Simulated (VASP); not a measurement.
Wanted: the native input for a VASP 6.6.1 run.

| Item | Value |
| --- | --- |
| Task | single point |
| Functional | r2SCAN |
| Dispersion | rVV10 |
| Potentials or basis | VASP PAW PBE potentials, release 64 (Ba_sv, Ti_sv, O) |
| Cutoff | 660 eV |
| k mesh | 8 × 8 × 8 |
| Occupations | gaussian, width 0.02 eV |
| Spin | no spin polarisation |
| Dipole correction | no |
| Further INCAR settings | ALGO = Normal; EDIFF = 1e-06; NBANDS = 28 |

Crystal: BaTiO3.

```
CELL_PARAMETERS angstrom
3.98293 0.00000 0.00000
0.00000 3.98293 0.00000
0.00000 0.00000 3.98293
ATOMIC_POSITIONS crystal
Ba 0.00000 0.00000 0.00000
Ti 0.50000 0.50000 0.50000
O 0.50000 0.50000 0.00000
O 0.00000 0.50000 0.50000
O 0.50000 0.00000 0.50000
```

These files were run (other wordings do the same):

POSCAR

```
BaTiO3
1.0
    3.9829293422      0.0000000000      0.0000000000
    0.0000000000      3.9829293422      0.0000000000
    0.0000000000      0.0000000000      3.9829293422
Ba Ti O
1 1 3
Direct
    0.0000000000      0.0000000000      0.0000000000
    0.5000000000      0.5000000000      0.5000000000
    0.5000000000      0.5000000000      0.0000000000
    0.0000000000      0.5000000000      0.5000000000
    0.5000000000      0.0000000000      0.5000000000
```

INCAR.step1

```
ALGO = Normal
EDIFF = 1E-5
ENCUT = 660
GGA = PE
GGA_COMPAT = F
ISMEAR = 0
LASPH = T
LCHARG = F
LREAL = F
LWAVE = T
NBANDS = 28
NELM = 120
PREC = Accurate
SIGMA = 0.02
```

INCAR.step2

```
ALGO = Normal
BPARAM = 11.95
CPARAM = 0.0093
EDIFF = 1E-6
ENCUT = 660
GGA_COMPAT = F
ISIF = 2
ISMEAR = 0
ISTART = 1
IVDW_NL = 2
LASPH = T
LCHARG = T
LELF = T
LMIXTAU = T
LREAL = F
LUSE_VDW = T
LVHAR = T
LWAVE = F
METAGGA = R2SCAN
NBANDS = 28
NELM = 120
PREC = Accurate
SIGMA = 0.02
```

KPOINTS

```
k-points
0
Gamma
  8 8 8
```

Potentials or basis: VASP PAW PBE potentials, release 64 (Ba_sv, Ti_sv, O).

Run with:

```bash
$ cat potpaw_PBE.64/Ba_sv/POTCAR potpaw_PBE.64/Ti_sv/POTCAR potpaw_PBE.64/O/POTCAR > POTCAR
$ cp INCAR.step1 INCAR
$ mpirun -np 1 vasp_std > vasp.out
$ cp INCAR.step2 INCAR
$ mpirun -np 1 vasp_std > vasp.out
```

Results of the run:

| Item | Value |
| --- | --- |
| Pressure | 2.1 GPa |
| Band gap on the k mesh | 2.17 eV (least direct gap 2.31 eV) |

Caveat: the PAW data sets were made with another functional, which shifts forces and pressure a little; spin-orbit coupling is left out, which moves the levels of the heavy elements.

It took 6.4 min on 1 thread of Intel Xeon 8259CL, on a shared host, peak memory 0.45 GiB.
